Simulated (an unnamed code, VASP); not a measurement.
**Ba2ZrO3 in VASP and in the unnamed code**

File INCAR:

```
  ALGO = Normal
  EDIFF = 1E-6
  EDIFFG = -0.04
  ENCUT = 600
  GGA = PE
  IBRION = 2
  ISIF = 3
  ISMEAR = 0
  LASPH = True
  LCHARG = False
  LREAL = False
  LWAVE = False
  NELM = 60
  NSW = 90
  PREC = Accurate
  SIGMA = 0.1
```

Contents of KPOINTS:

```
k-points
0
Gamma
  6 6 2
```

The input POSCAR:

```
Ba2ZrO3
1.0
    3.3403238800      0.0000000000      0.0000000000
    0.0000000000      3.3403238800      0.0000000000
    0.0000000000      0.0000000000     10.1132824900
Ba Zr O
2 1 3
Direct
    0.5000000000      0.5000000000      0.3248246900
    0.5000000000      0.5000000000      0.6751753100
    0.5000000000      0.5000000000      0.0000000000
    0.0000000000      0.0000000000      0.8390681100
    0.0000000000      0.0000000000      0.1609318900
    0.0000000000      0.0000000000      0.5000000000
```

Input for the unnamed code:

```yaml
crystal:
  lattice:
    - [3.34032388, 0.0, 0.0]
    - [0.0, 3.34032388, 0.0]
    - [0.0, 0.0, 10.11328249]
  atoms:
    - { symbol: Ba, position: [0.5, 0.5, 0.32482469] }
    - { symbol: Ba, position: [0.5, 0.5, 0.67517531] }
    - { symbol: Zr, position: [0.5, 0.5, 0.0] }
    - { symbol: O, position: [0.0, 0.0, 0.83906811] }
    - { symbol: O, position: [0.0, 0.0, 0.16093189] }
    - { symbol: O, position: [0.0, 0.0, 0.5] }
basis:
  ecutwfc: 420
kpoints:
  mp_grid: { grid: [6, 6, 2] }
hamiltonian:
  xc: pbe
scf:
  occupations: { method: gaussian, width: 0.1 }
  lower_state_search: "off"
output:
  forces: true
  stress: true
  eigenvalues: true
relax:
  adjacent_minimum: "off"
  f_tol: 0.04
  max_steps: 70
  cell: { stress_tol: 0.4 }
```

Change from the starting cell: species swapped into the Li3Tl2Cd type (P4/mmm, No. 123).

Alike in both runs: task relaxation of cell and atoms; functional PBE; k mesh 6 × 6 × 2; occupations gaussian, width 0.1 eV; no spin polarisation.

```csv
,VASP,unnamed code
version,VASP 6.6.1,unnamed code
potentials or method,"VASP PAW PBE potentials, release 64 (Ba_sv, Zr_sv, O), cutoff 600 eV","scalar-relativistic, plane waves, PAW"
valence electrons in the cell,50,50
```

|  | VASP | unnamed code | unnamed code less VASP |
| --- | --- | --- | --- |
| gap on the k mesh at the Fermi level, each at its own relaxed structure (eV) | none | none | - |
| relaxed volume (Å³/atom) | 15.94 | 15.63 | -0.309 |
| relaxed length of the cell vector where the two differ most in proportion (Å) | 9.788 | 9.718 | -0.0698 |

A gap of «none» marks a metal or a gap that the smearing closes.

Neither program's run includes spin-orbit coupling. Noted on VASP's run: the volume moved by over 15 %.

How long it took:

- unnamed code: 40 s of wall time on 1 thread of an Arm Neoverse V1, started by `dft run input.yaml --threads 1 --pin off --max-ram 2560MiB --backend cpu --events-out ev --progress --plain --runs-dir out`.

Each time is that of a single run on a host shared with other jobs, which can slow it. The unnamed code's time covers its whole relaxation, of 7 steps. The unnamed code was a development build.
